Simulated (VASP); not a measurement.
The system is CdSiN2.

```
Cd N Si
1.0
     3.03399    0.00000    0.00000
     0.00000    3.03399    0.00000
     0.00000    0.00000    5.11023
Cd N Si
1 2 1
Cartesian
  0.0000 0.0000 0.0000
  0.0000 1.5170 1.6339
  1.5170 0.0000 3.4763
  1.5170 1.5170 2.5551
```

Base run:

```yaml
Program: VASP 6.6.1
Functional: PBE
Potentials_or_basis: VASP PAW PBE potentials, release 64 (Cd, N, Si)
Cutoff: 600 eV
k_mesh: 6 × 6 × 4
Occupations: gaussian, width 0.01 eV
Spin: no spin polarisation
```

Its results: band gap on the k mesh 1.18 eV (least direct gap 1.22 eV); pressure 5.1 GPa.

Problem. The run is repeated on the same cell with these changes: k mesh from 6 × 6 × 4 to 8 × 8 × 1. What comes out?

Solution. Band gap on the k mesh 1.30 eV; pressure 4.6 GPa.

Caveats: some runs use coarse meshes; the cell stands under pressure (at least some runs).

A k mesh can miss the band edges.

Run times: of two timed runs behind this (PBE single point; inputs of 4 atoms), the shorter took 18 s of wall time and the longer 31 s, on one MPI rank of Intel Xeon 8481C. Launch command: `mpirun -np 1 vasp_std > vasp.out`. The hosts were shared, so the times are rough.
